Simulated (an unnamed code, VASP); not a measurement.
**One calculation of Ba2CuSO2, two programs**

The input INCAR:

```
ALGO     = Normal         # electronic algorithm
EDIFF    = 1E-6           # SCF threshold, eV
ENCUT    = 520            # plane-wave cutoff, eV
GGA      = PE             # functional
ISIF     = 2              # what is computed and relaxed
ISMEAR   = 0              # smearing method
KPAR     = 2            
LASPH    = T              # aspherical terms in the spheres
LCHARG   = F              # write CHGCAR
LDAU     = T              # DFT+U
LDAUJ    = 0 0 0 0      
LDAUL    = -1 2 -1 -1     # shell
LDAUPRINT= 1            
LDAUTYPE = 2            
LDAUU    = 0 4 0 0        # U, eV
LMAXMIX  = 4              # l up to which the mixer works
LREAL    = F              # projectors in reciprocal space
LWAVE    = F              # write WAVECAR
NBANDS   = 34             # bands
NELM     = 150            # most SCF steps
PREC     = Accurate       # precision mode
SIGMA    = 0.15           # smearing width, eV
```

The input KPOINTS:

```
k-points
0
Gamma
  14 14 8
```

POSCAR

```
Ba2CuSO2
1.0
    3.8982620898      0.0000000000      0.0000000000
    0.0000000000      3.8982620898      0.0000000000
    0.0000000000      0.0000000000      7.8482316016
Ba Cu S O
2 1 1 2
Direct
    0.5000000000      0.5000000000      0.7519106402
    0.5000000000      0.5000000000      0.2480893598
    0.0000000000      0.0000000000      0.5000000000
    0.0000000000      0.0000000000      0.0000000000
    0.0000000000      0.5000000000      0.5000000000
    0.5000000000      0.0000000000      0.5000000000
```

Input for the unnamed code:

```yaml
crystal:
  lattice:
    - [3.8982620898, 0.0, 0.0]
    - [0.0, 3.8982620898, 0.0]
    - [0.0, 0.0, 7.8482316016]
  atoms:
    - { symbol: Ba, position: [0.5, 0.5, 0.7519106402] }
    - { symbol: Ba, position: [0.5, 0.5, 0.2480893598] }
    - { symbol: Cu, position: [0.0, 0.0, 0.5] }
    - { symbol: S, position: [0.0, 0.0, 0.0] }
    - { symbol: O, position: [0.0, 0.5, 0.5] }
    - { symbol: O, position: [0.5, 0.0, 0.5] }
basis:
  ecutwfc: 420
kpoints:
  mp_grid: { grid: [14, 14, 8] }
hamiltonian:
  xc: pbe
  hubbard: { sites: [{ species: Cu, l: d, u_eff: 4.0 }] }
scf:
  occupations: { method: gaussian, width: 0.15 }
output:
  forces: true
  stress: true
  eigenvalues: true
  write_density: true
  write_potential: true
  elf: true
  volumetric_format: npy
```

Alike in both runs: task single point; functional PBE; k mesh 14 × 14 × 8; occupations gaussian, width 0.15 eV; no spin polarisation; Hubbard terms Cu d U = 4.0 eV.

|  | VASP | unnamed code |
| --- | --- | --- |
| version | VASP 6.6.1 | unnamed code |
| potentials or method | VASP PAW PBE potentials, release 64 (Ba_sv, Cu, S, O) | scalar-relativistic, plane waves, PAW |
| plane-wave cutoff (eV) | 520 | 420 |
| valence electrons in the cell | 49 | 57 |

|  | VASP | unnamed code | unnamed code less VASP |
| --- | --- | --- | --- |
| gap on the k mesh at the Fermi level (eV) | none | none | - |
| pressure (GPa) | 1.6 | 1.1 | -0.42 |
| traceless stress, the component that is largest in VASP (GPa) | -5.89 | -6.70 | -0.805 |
| rms of the force components (eV/Å) | 0.024 | 0.035 | +0.0103 |

The programs project onto different local orbitals, so the same U acts differently, and such runs can settle in different states. Atom by atom the forces differ by 0.059 eV/Å (rms over components). A gap of «none» marks a metal or a gap that the smearing closes. VASP's potentials hold 49 valence electrons a cell and the unnamed code's 57, so a difference there can come from the potentials and not from the codes. The unnamed code's warnings: filled band counts differ across k points.

Neither program's run includes spin-orbit coupling.

Time and hardware:

- unnamed code: 206 s of wall time on 1 thread of an Arm Neoverse N1, started by `dft run input.yaml --threads 1 --pin off --max-ram 2560MiB --backend cpu --events-out ev --progress --plain --runs-dir out`.

Each time is that of a single run on a host shared with other jobs, which can slow it. A run may also have computed things that aren't shown. The unnamed code was a development build.
